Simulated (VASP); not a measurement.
# C (Fd-3m) in VASP: single point with r2SCAN

Aim: the single point of C with r2SCAN.

Everything below comes from runs of VASP 6.6.1. Logs are shortened: lines on timing, memory, paths and dates and some standing lists are left out, and cuts for length are marked.

### Step 1. The cell of the first run

Symmetry: Fd-3m, No. 227, cubic system. The conventional cell has a = 3.567 Å, b = 3.567 Å, c = 3.567 Å, α = 90.00°, β = 90.00°, γ = 90.00°. C (site symmetry -43m) has 4 C at 1.54 Å within 2.1 Å.

### Step 2. Single point, r2SCAN

Contents of POSCAR:

```
C
1.0
    0.0000000000      1.7835000000      1.7835000000
    1.7835000000      0.0000000000      1.7835000000
    1.7835000000      1.7835000000      0.0000000000
C
2
Direct
    0.0000000000      0.0000000000      0.0000000000
    0.2500000000      0.2500000000      0.2500000000
```

Contents of INCAR.step1:

```
SYSTEM = C
PREC = Accurate
ENCUT = 660
ISMEAR = 0
SIGMA = 0.1
LREAL = .FALSE.
LASPH = .TRUE.
NELM = 120
NBANDS = 11
GGA = PE
ALGO = Normal
EDIFF = 1E-5
LWAVE = .TRUE.
LCHARG = .FALSE.
GGA_COMPAT = .FALSE.
```

Contents of INCAR.step2:

```
SYSTEM = C
PREC = Accurate
ENCUT = 660
EDIFF = 1E-6
ISMEAR = 0
SIGMA = 0.1
LREAL = .FALSE.
LASPH = .TRUE.
NELM = 120
ALGO = Normal
ISIF = 2
LWAVE = .FALSE.
LCHARG = .FALSE.
METAGGA = R2SCAN
LMIXTAU = .TRUE.
NBANDS = 11
ISTART = 1
GGA_COMPAT = .FALSE.
```

Contents of KPOINTS:

```
Automatic mesh
0
G
  8 8 8
  0 0 0
```

Potentials or basis: VASP PAW PBE potentials, release 64 (C).

On the command line:

```console
> cat potpaw_PBE.64/C/POTCAR > POTCAR
> cp INCAR.step1 INCAR
> mpirun -np 1 vasp_std > vasp.out
> cp INCAR.step2 INCAR
> mpirun -np 1 vasp_std > vasp.out
```

OUTCAR:

```text
SYSTEM = C
   PREC = Accurate
   ENCUT = 660
   EDIFF = 1E-6
   ISMEAR = 0
   LREAL = .FALSE.
   LASPH = .TRUE.
   NELM = 120
   ISIF = 2
   METAGGA = R2SCAN
   ISTART = 1

 ion  position               nearest neighbor table
   1  0.000  0.000  0.000-   2 1.54   2 1.54   2 1.54   2 1.54
   2  0.250  0.250  0.250-   1 1.54   1 1.54   1 1.54   1 1.54

  LATTYP: Found a face centered cubic cell.
 ALAT       =     3.5670000000

  Lattice vectors:

 A1 = (   0.0000000000,   1.7835000000,   1.7835000000)
 A2 = (   1.7835000000,   0.0000000000,   1.7835000000)
 A3 = (   1.7835000000,   1.7835000000,   0.0000000000)

Analysis of symmetry for initial positions (statically):
=====================================================================
 Subroutine PRICEL returns:
 Original cell was already a primitive cell.

 Routine SETGRP: Setting up the symmetry group for a
 face centered cubic supercell.

 Subroutine GETGRP returns: Found 48 space group operations
 (whereof 24 operations were pure point group operations)
 out of a pool of 48 trial point group operations.

The static configuration has the point symmetry T_d .
 The point group associated with its full space group is O_h .

Analysis of symmetry for dynamics (positions and initial velocities):
=====================================================================
 Subroutine PRICEL returns:
 Original cell was already a primitive cell.

 Routine SETGRP: Setting up the symmetry group for a
 face centered cubic supercell.

 Subroutine GETGRP returns: Found 48 space group operations
 (whereof 24 operations were pure point group operations)
 out of a pool of 48 trial point group operations.

The dynamic configuration has the point symmetry T_d .
 The point group associated with its full space group is O_h .

 Subroutine INISYM returns: Found 48 space group operations
 (whereof 24 operations are pure point group operations),
 and found     1 'primitive' translations

----------------------------------------------------------------------------------------

                                     Primitive cell

  volume of cell :      11.3462

  direct lattice vectors                    reciprocal lattice vectors
     0.000000000  1.783500000  1.783500000    -0.280347631  0.280347631  0.280347631
     1.783500000  0.000000000  1.783500000     0.280347631 -0.280347631  0.280347631
[... 91 lines left out ...]
   ISIF   =      2    stress and relaxation
   ISYM   =      2    0-nonsym 1-usesym 2-fastsym
   POTIM  = 0.5000    time-step for ionic-motion
   TEBEG  =    0.0;   TEEND  =   0.0 temperature during run
   PSTRESS=    0.0 pullay stress
   NELECT =       8.0000    total number of electrons
   NUPDOWN=      -1.0000    fix difference up-down
   EMIN   =  10.00;   EMAX   =-10.00  energy-range for DOS
   EFERMI =   0.00;   METHOD = LEGACY
   ISMEAR =     0;   SIGMA  =   0.10  broadening in eV -4-tet -1-fermi 0-gaus
   EFERMI_NEDOS =   21; number of points for ismear=-14 and -15
   IALGO  =     38    algorithm
   IMIX   =      4    mixing-type and parameters
     AMIX     =   0.40;   BMIX     =  1.00
     AMIX_MAG =   1.60;   BMIX_MAG =  1.00
  volume/ion in A,a.u.               =       5.67        38.28
  Fermi-wavevector in a.u.,A,eV,Ry     =   1.457097  2.753514 28.886949  2.123131
  Thomas-Fermi vector in A             =   2.573938
   LORBIT       =      0    0 simple, 1 ext, 2 COOP (PROOUT), +10 PAW based schemes
   METAGGA = R2SCAN    functional components
   LHFCALC =     F    Hartree Fock is set to
   AEXX    =    0.0000 exact exchange contribution
   IVDW    =     0    specifies the selected vdW correction
   LEPSILON=     F    determine dielectric tensor
   LRPA    =     F    only Hartree local field effects (RPA)
 non-spin polarized calculation
 Gauss-broadening in eV      SIGMA  =   0.10
  energy-cutoff  :      660.00
  volume of cell :       11.35
 maximum number of plane-waves:       445
 NGX is ok and might be reduce to    24

 number of electron       8.0000000 magnetization

 Free energy of the ion-electron system (eV)
  ---------------------------------------------------
  ext. energy  EPLUGINS =         0.00000000
  ---------------------------------------------------
  free energy    TOTEN  =       -19.66820316 eV

  energy without entropy =      -19.66820316  energy(sigma->0) =      -19.66820316

 E-fermi :  10.2881     XC(G=0): -14.2555

 val. band max:        9.7070293168   @ k =   0.0000   0.0000   0.0000
 cond. band min:      14.0334570809   @ k =   0.3750   0.3750   0.0000
 fundamental gap:      4.3264277641
 Fermi energy:        10.2880558086

 k-point     1 :       0.0000    0.0000    0.0000
  band No.  band energies     occupation
      1     -12.9836      2.00000
      2       9.7070      2.00000
      3       9.7070      2.00000
      4       9.7070      2.00000
      5      15.5423      0.00000
      6      15.5423      0.00000
      7      15.5423      0.00000
      8      23.5186      0.00000
      9      30.1019      0.00000
     10      37.0939      0.00000
     11      37.0939      0.00000
[... 309 lines left out ...]
 k-point    24 :      -0.3750    0.2500    0.1250
  band No.  band energies     occupation
      1      -5.9714      2.00000
      2      -3.3112      2.00000
      3       2.9983      2.00000
      4       4.7543      2.00000
      5      18.4736      0.00000
      6      19.5754      0.00000
      7      23.4336      0.00000
      8      25.4454      0.00000
      9      29.0397      0.00000
     10      35.0123      0.00000
     11      37.3126      0.00000

 [... further k-points ...]

------------------------ aborting loop because EDIFF is reached ----------------------------------------

  FORCE on cell =-STRESS in cart. coord.  units (eV):
  Direction    XX          YY          ZZ          XY          YZ          ZX
  --------------------------------------------------------------------------------------
  -------------------------------------------------------------------------------------
  Total       -0.1693607     -0.1693607     -0.1693607      0.0000000      0.0000000     -0.0000000
  in kB      -23.9151861    -23.9151861    -23.9151861      0.0000000      0.0000000     -0.0000000
  external PRESSURE =     -23.9151861 kB  Pullay stress =       0.0000000 kB

 VOLUME and BASIS-vectors are now :
 -----------------------------------------------------------------------------
  energy-cutoff  :      660.00
  volume of cell :       11.35
      direct lattice vectors                 reciprocal lattice vectors
     0.000000000  1.783500000  1.783500000    -0.280347631  0.280347631  0.280347631
     1.783500000  0.000000000  1.783500000     0.280347631 -0.280347631  0.280347631
     1.783500000  1.783500000  0.000000000     0.280347631  0.280347631 -0.280347631

 POSITION                                       TOTAL-FORCE (eV/Angst)
 -----------------------------------------------------------------------------------
      0.00000      0.00000      0.00000        -0.000000     -0.000000     -0.000000
      0.89175      0.89175      0.89175         0.000000      0.000000      0.000000
 -----------------------------------------------------------------------------------
    total drift:                               -0.000000     -0.000000      0.000000

  FREE ENERGIE OF THE ION-ELECTRON SYSTEM (eV)
  ---------------------------------------------------
  free  energy   TOTEN  =       -19.6682031613 eV

  energy  without entropy=      -19.6682031613  energy(sigma->0) =      -19.66820316
```

OUTCAR.step1:

```text
SYSTEM = C
   PREC = Accurate
   ENCUT = 660
   ISMEAR = 0
   LREAL = .FALSE.
[... 561 lines left out ...]
      0.00000      0.00000      0.00000         0.000000      0.000000      0.000000
      0.89175      0.89175      0.89175        -0.000000     -0.000000     -0.000000
 -----------------------------------------------------------------------------------
    total drift:                               -0.000000      0.000000      0.000000

  FREE ENERGIE OF THE ION-ELECTRON SYSTEM (eV)
  ---------------------------------------------------
  free  energy   TOTEN  =       -18.1934958689 eV

  energy  without entropy=      -18.1934958689  energy(sigma->0) =      -18.19349587
```

Wall time 41 s (1 thread of Intel Xeon (Emerald Rapids), shared host); peak memory 0.13 GiB.

Results:

```yaml
Free_energy: -19.6682 eV
Pressure: -2.4 GPa
Band_gap_on_the_k_mesh: 4.33 eV (least direct gap 5.84 eV)
```

Caveat: the PAW data sets were made with another functional, which shifts forces and pressure a little. A k mesh can miss the band edges.
